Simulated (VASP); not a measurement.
# CaPd3 in VASP: a series of runs, part 2 of 2

VASP 6.6.1.

## Step 4: Single point, PBE

File INCAR:

```
  PREC = Accurate
  ENCUT = 520
  EDIFF = 1E-6
  ISMEAR = 0
  SIGMA = 0.2
  LREAL = False
  LASPH = True
  NELM = 60
  ALGO = Fast
  ISIF = 2
  LWAVE = False
  LCHARG = False
  GGA = PE
  NBANDS = 50
```

File KPOINTS:

```
Automatic mesh
0
Gamma
  4 4 4
```

File POSCAR:

```
CaPd3
1.0
    2.1170558902     -2.1138718142     -3.9676459177
    2.1192923300     -2.1154361154      3.9697156968
   -4.2267471580     -4.2196737680     -0.0001386278
Ca Pd
2 6
Direct
   -0.0003146961     -0.0001939978      0.0000346709
    0.5004626914      0.5002344875      0.5000830501
    0.4999767071      0.0001556351      0.7498348904
    0.0001146474      0.5000394791      0.2500020069
    1.0001425427      0.5001367004      0.7499682454
    0.4996400101     -0.0001516591      0.2497879317
    0.4998586221      0.4996927271      1.0001363830
    1.0001194752      0.0000866278      0.5001528215
```

The run is started by

```
> cat potpaw_PBE.64/Ca_sv/POTCAR potpaw_PBE.64/Pd/POTCAR > POTCAR
> mpirun -np 1 vasp_std > vasp.out
```

It took 7.5 min on 1 thread of Intel Xeon 6975P-C (Granite Rapids), shared host; peak memory 0.38 GiB.

It converged, with:

```
Free energy            : -38.8350 eV
Pressure               : 0.2 GPa
Largest force          : 0.008 eV/Å
Band gap on the k mesh : zero (bands 40 and 41 overlap by 0.18 eV)
```

Forces in eV/Å, atoms in the order of the input:
```
Ca   0.002 -0.002  0.002
Ca  -0.003  0.006  0.003
Pd  -0.003  0.000  0.001
Pd  -0.001  0.001  0.000
Pd  -0.002 -0.002 -0.006
Pd  -0.001 -0.007 -0.005
Pd   0.005 -0.001  0.002
Pd   0.003  0.003  0.003
```

Stress tensor (GPa, compression positive):
```
 0.21  0.02 -0.03
 0.02  0.31  0.02
-0.03  0.02  0.20
```

Levels at points of the mesh, in eV from the Fermi level:
```
           k point  band 37  band 38  band 39  band 40  band 41  band 42  band 43  band 44
(0.00, 0.00, 0.00)    -0.68    -0.47    -0.28    -0.08     1.43     1.73     1.75     2.87
(0.50, 0.00, 0.00)    -0.88    -0.88    -0.39    -0.39     1.03     1.03     2.21     2.21
(0.00, 0.50, 0.00)    -0.88    -0.88    -0.39    -0.39     1.03     1.03     2.21     2.21
(0.50, 0.50, 0.00)    -0.51    -0.46    -0.43    -0.28    -0.09     1.45     1.70     1.77
(0.00, 0.00, 0.50)    -1.06    -1.06    -0.36    -0.36     1.99     1.99     2.71     2.71
(0.50, 0.00, 0.50)    -1.09    -1.09    -0.40    -0.40     0.18     0.19     2.04     2.04
(0.00, 0.50, 0.50)    -1.09    -1.09    -0.40    -0.40     0.18     0.19     2.04     2.04
(0.50, 0.50, 0.50)    -0.37    -0.37     0.09     0.09     0.15     0.15     1.15     1.15
```

## Step 5: Single point, PBE, collinear spin

File INCAR:

```
SYSTEM = CaPd3
  PREC = Accurate
  ENCUT = 520
  EDIFF = 1E-6
  ISMEAR = 0
  SIGMA = 0.1
  LREAL = .FALSE.
  LASPH = .TRUE.
  NELM = 150
  ALGO = Fast
  ISIF = 2
  LWAVE = .FALSE.
  LCHARG = .FALSE.
  ISPIN = 2
  MAGMOM = 0 1 1 1
  LORBIT = 11
  LMAXMIX = 4
  GGA = PE
  NBANDS = 32
```

File KPOINTS:

```
Automatic mesh
0
G
  6 6 6
  0 0 0
```

File POSCAR:

```
CaPd3
1.0
   -2.1126798000      2.1126798000      3.9773276000
    2.1126798000     -2.1126798000      3.9773276000
    2.1126798000      2.1126798000     -3.9773276000
Ca Pd
1 3
Direct
    0.0000000000      0.0000000000      0.0000000000
    0.7500000000      0.2500000000      0.5000000000
    0.2500000000      0.7500000000      0.5000000000
    0.5000000000      0.5000000000      0.0000000000
```

The run is started by

```
> cat potpaw_PBE.64/Ca_sv/POTCAR potpaw_PBE.64/Pd/POTCAR > POTCAR
> mpirun -np 1 vasp_std > vasp.out
```

Wall time 3.9 min (1 thread of Intel Xeon 6975P-C (Granite Rapids), shared host); peak memory 0.34 GiB.

The run converged. Its results:

```yaml
Free_energy: -19.4047 eV
Pressure: 0.1 GPa
Band_gap_on_the_k_mesh: zero (filled and empty bands overlap)
Net_moment: 0.00 μB per cell
Valence_electrons_inside_the_program's_atomic_spheres: Ca 8.26; Pd 9.36, 9.33 (each value once)
```

Levels at points of the mesh, in eV from the Fermi level:
Spin up:
| k point | band 17 | band 18 | band 19 | band 20 | band 21 | band 22 | band 23 | band 24 |
| --- | --- | --- | --- | --- | --- | --- | --- | --- |
| (0.00, 0.00, 0.00) | -1.06 | -0.89 | -0.74 | -0.01 | 3.95 | 3.96 | 3.96 | 4.41 |
| (0.50, 0.00, 0.00) | -1.20 | -1.08 | -1.01 | -0.32 | 0.26 | 2.10 | 3.65 | 5.23 |
| (0.50, 0.50, 0.00) | -1.18 | -0.60 | -0.39 | -0.21 | 1.51 | 1.80 | 1.84 | 2.96 |
| (0.50, 0.50, 0.50) | -0.48 | -0.43 | -0.43 | -0.35 | -0.02 | 3.36 | 3.36 | 4.21 |
Spin down:
```tsv
k point	band 17	band 18	band 19	band 20	band 21	band 22	band 23	band 24
(0.00, 0.00, 0.00)	-1.06	-0.89	-0.74	-0.01	3.95	3.96	3.96	4.41
(0.50, 0.00, 0.00)	-1.20	-1.08	-1.01	-0.32	0.26	2.10	3.65	5.23
(0.50, 0.50, 0.00)	-1.18	-0.60	-0.39	-0.21	1.51	1.80	1.84	2.96
(0.50, 0.50, 0.50)	-0.48	-0.43	-0.43	-0.35	-0.02	3.36	3.36	4.21
```

## Step 6: Single point, PBE

File INCAR:

```
SYSTEM = CaPd3
ALGO     = Fast           ! electronic algorithm
EDIFF    = 1E-6           ! SCF threshold, eV
ENCUT    = 520            ! plane-wave cutoff, eV
GGA      = PE             ! functional
ISIF     = 2              ! what is computed and relaxed
ISMEAR   = 0              ! smearing method
LASPH    = .True.         ! aspherical terms in the spheres
LCHARG   = .True.         ! write CHGCAR
LELF     = .True.         ! ELF
LREAL    = .False.        ! projectors in reciprocal space
LVHAR    = .True.       
LWAVE    = .False.        ! write WAVECAR
NBANDS   = 28             ! bands
NELM     = 100            ! most SCF steps
PREC     = Accurate       ! precision mode
SIGMA    = 0.1            ! smearing width, eV
```

File KPOINTS:

```
k-points
0
Gamma
  16 16 16
  0 0 0
```

POSCAR is that of step 5.

Potentials or basis: VASP PAW PBE potentials, release 64 (Ca_sv, Pd).

The run is started by

```
> cat potpaw_PBE.64/Ca_sv/POTCAR potpaw_PBE.64/Pd/POTCAR > POTCAR
> mpirun -np 1 vasp_std > vasp.out
```

OUTCAR:

```text
SYSTEM = CaPd3
   EDIFF = 1E-6
   ENCUT = 520
   GGA = PE
   ISIF = 2
   ISMEAR = 0
   LASPH = .True.
   LREAL = .False.
   NELM = 100
   PREC = Accurate

 ion  position               nearest neighbor table
   1  0.000  0.000  0.000-   2 2.90   3 2.90   2 2.90   3 2.90   2 2.90   3 2.90   2 2.90   3 2.90
                             4 2.99   4 2.99   4 2.99   4 2.99
   2  0.750  0.250  0.500-   4 2.90   1 2.90   4 2.90   1 2.90   1 2.90   4 2.90   1 2.90   4 2.90
                             3 2.99   3 2.99   3 2.99   3 2.99
[... 952 lines left out ...]
  --------------------------------------------------------------------------------------
  -------------------------------------------------------------------------------------
  Total        0.0477277      0.0477277      0.0490939      0.0000000      0.0000000      0.0000000
  in kB        1.0768678      1.0768678      1.1076925      0.0000000      0.0000000      0.0000000
  external PRESSURE =       1.0871427 kB  Pullay stress =       0.0000000 kB

 VOLUME and BASIS-vectors are now :
 -----------------------------------------------------------------------------
  energy-cutoff  :      520.00
  volume of cell :       71.01
      direct lattice vectors                 reciprocal lattice vectors
    -2.112679800  2.112679800  3.977327600     0.000000000  0.236666247  0.125712551
     2.112679800 -2.112679800  3.977327600     0.236666247  0.000000000  0.125712551
     2.112679800  2.112679800 -3.977327600     0.236666247  0.236666247  0.000000000

 POSITION                                       TOTAL-FORCE (eV/Angst)
 -----------------------------------------------------------------------------------
      0.00000      0.00000      0.00000         0.000000     -0.000000     -0.000000
      0.00000      2.11268      1.98866         0.000000     -0.000000     -0.000000
      2.11268      0.00000      1.98866        -0.000000      0.000000      0.000000
      0.00000      0.00000      3.97733         0.000000     -0.000000     -0.000000
 -----------------------------------------------------------------------------------
    total drift:                               -0.000000     -0.000000      0.000000

  FREE ENERGIE OF THE ION-ELECTRON SYSTEM (eV)
  ---------------------------------------------------
  free  energy   TOTEN  =       -19.4087601357 eV

  energy  without entropy=      -19.4032398990  energy(sigma->0) =      -19.40600002
```

stdout:

```text
POSCAR found type information on POSCAR CaPd
 POSCAR found :  2 types and       4 ions
 scaLAPACK will be used
 LDA part: xc-table for (Slater+PW92), standard interpolation
 POSCAR, INCAR and KPOINTS ok, starting setup
 FFT: planning ... GRIDC
 FFT: planning ... GRID_SOFT
 FFT: planning ... GRID
 WAVECAR not read
 entering main loop
WARNING in EDDRMM: call to ZHEGV failed, returncode =   6  3      9
WARNING in EDDRMM: call to ZHEGV failed, returncode =   6  3     16
WARNING in EDDRMM: call to ZHEGV failed, returncode =   8  4      6
WARNING in EDDRMM: call to ZHEGV failed, returncode =   6  3     12
WARNING in EDDRMM: call to ZHEGV failed, returncode =   8  4      8
WARNING in EDDRMM: call to ZHEGV failed, returncode =   8  4     14
WARNING in EDDRMM: call to ZHEGV failed, returncode =   6  3      9
WARNING in EDDRMM: call to ZHEGV failed, returncode =   6  3     16
WARNING in EDDRMM: call to ZHEGV failed, returncode =   8  4     16
WARNING in EDDRMM: call to ZHEGV failed, returncode =   8  4     16
```

Run time: 18 min. Hardware: 1 thread of Intel Xeon 6975P-C (Granite Rapids), shared host; peak memory 0.71 GiB.

What came out:

```
Free energy            : -19.4088 eV
Pressure               : 0.1 GPa
Band gap on the k mesh : zero (bands 20 and 21 overlap by 0.56 eV)
```

## Step 7: The runs side by side

```csv
spin,cell,k mesh,smearing,gap on the mesh (eV),pressure (GPa)
off,"a = 4.975 Å, angles 129.7, 129.7, 73.8°, 4 atoms, atomic positions A",6 × 6 × 6,gaussian 0.1 eV,none,0.1
off,"a = 4.975, b = 4.975, c = 5.976 Å, angles 90.0, 90.0, 106.2°, 8 atoms, atomic positions B",4 × 4 × 4,gaussian 0.2 eV,none,0.1
off,"a = 4.969, b = 4.972, c = 5.973 Å, angles 90.1, 90.1, 106.0°, 8 atoms, atomic positions C",4 × 4 × 4,gaussian 0.2 eV,none,0.2
collinear,"a = 4.975 Å, angles 129.7, 129.7, 73.8°, 4 atoms, atomic positions A",6 × 6 × 6,gaussian 0.1 eV,none,0.1
off,"a = 4.975 Å, angles 129.7, 129.7, 73.8°, 4 atoms, atomic positions A",16 × 16 × 16,gaussian 0.1 eV,none,0.1
```

Alike in all rows: task single point; level PBE; potentials or basis VASP PAW PBE potentials, release 64 (Ca_sv, Pd); cutoff (eV) 520.

Total energies depend on the potentials used, so only differences within one code and one set of settings carry meaning.
